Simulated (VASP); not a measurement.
InSb:

```
CELL_PARAMETERS angstrom
0.03280 3.31231 3.31231
3.31231 0.03280 3.31231
3.31231 3.31231 0.03280
ATOMIC_POSITIONS crystal
In 0.00076 0.00076 0.00076
Sb 0.24924 0.24924 0.24924
```

This cell differs from its parent crystal: strain along [111] +1.5%.

Base run:

- Program: VASP 6.6.1
- Functional: r2SCAN
- Potentials or basis: VASP PAW PBE potentials, release 64 (In_d, Sb)
- Cutoff: 550 eV
- k mesh: 6 × 6 × 6
- Occupations: fermi-dirac, width 0.02 eV
- Spin: no spin polarisation

Its results: band gap on the k mesh zero (filled and empty bands touch); pressure -0.6 GPa; largest force 0.007 eV/Å.

The run is repeated on the same cell with these changes: functional from r2SCAN to PBE; cutoff from 550 eV to 500 eV. What comes out?

Band gap on the k mesh zero (filled and empty bands touch); pressure 0.8 GPa; largest force 0.013 eV/Å.

Caveats: spin-orbit coupling is left out, which moves the levels of the heavy elements; the PAW data sets were made with another functional, which shifts forces and pressure a little (some runs).

Wall-clock times with 2 atoms in the input: PBE single point, 30 s; r2SCAN single point, 94 s. They ran on one MPI rank of Intel Xeon Platinum 8375C (Ice Lake). Launch command: `mpirun -np 1 vasp_std > vasp.out`. Each time covers all that its run computed. The hosts were shared with other jobs.
